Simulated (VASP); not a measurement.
GeW:

```
Ge W
1.0
     3.25000    0.00000    0.00000
     0.00000    3.25000    0.00000
     0.00000    0.00000   13.18000
Ge W
4 4
Direct
  0.50000 0.00000 0.69500
  0.00000 0.50000 0.56600
  0.00000 0.50000 0.30500
  0.50000 0.00000 0.43400
  0.50000 0.00000 0.94200
  0.00000 0.50000 0.05800
  0.00000 0.50000 0.82500
  0.50000 0.00000 0.17500
```

* Program: VASP 6.6.1
* Task: relaxation of cell and atoms
* Functional: PBE
* Potentials or basis: VASP PAW PBE potentials, release 64 (Ge_d, W_sv)
* Cutoff: 600 eV
* k mesh: 5 × 5 × 2
* Occupations: gaussian, width 0.2 eV
* Spin: no spin polarisation

At the start: pressure -5.3 GPa; volume 17.40 Å³/atom.

Task: How do energy, volume and symmetry change on relaxing?

Result: Over 14 steps the energy falls by 71.1 meV/atom and the volume is 16.92 Å³/atom (-2.8 %); space group P4/nmm (No. 129, to 0.1 Å) before and after.

Step by step:
```tsv
step	energy change (eV)	largest force (eV/Å)	pressure (GPa)	volume (Å³)
1	0.0000	1.6246	-5.32	139.21
2	-0.1798	1.3516	10.92	127.89
3	-0.2907	1.0827	3.95	132.01
4	-0.5084	0.7902	0.28	134.37
5	-0.5087	0.8309	0.24	134.46
6	-0.5553	0.2185	-0.99	135.17
7	-0.5571	0.2125	-1.19	135.32
8	-0.5538	0.1401	2.20	133.14
9	-0.5624	0.1297	0.19	134.34
10	-0.5649	0.0878	0.22	134.49
11	-0.5670	0.0807	0.20	134.69
12	-0.5659	0.2223	0.15	135.11
13	-0.5674	0.1306	0.19	134.84
14	-0.5685	0.0363	-0.37	135.38
```

Final structure:
```xyz
8
Lattice="3.2487 0.0000 0.0000 0.0000 3.2487 0.0000 0.0000 0.0000 12.8271" Properties=species:S:1:pos:R:3 pbc="T T T"
Ge    1.6244    0.0000    9.1085
Ge    0.0000    1.6244    7.2678
Ge    0.0000    1.6244    3.7186
Ge    1.6244    0.0000    5.5593
W     1.6244    0.0000   12.0393
W     0.0000    1.6244    0.7878
W     0.0000    1.6244   10.5045
W     1.6244    3.2487    2.3226
```

Caveat: the k points lie up to 0.39 Å⁻¹ apart in the final cell, too coarse for converged energies and pressures of a metal; the relaxation stopped at a loose force limit of 0.08 eV/Å, so its end isn't a converged minimum.

Time and hardware: the PBE cell relaxation behind this (8 atoms in its input) took 14 min of wall time on one MPI rank of AMD EPYC 9R45 (Zen 5). Launch command: `mpirun -np 1 vasp_std > vasp.out`. The host was shared with other jobs, which can slow a run.
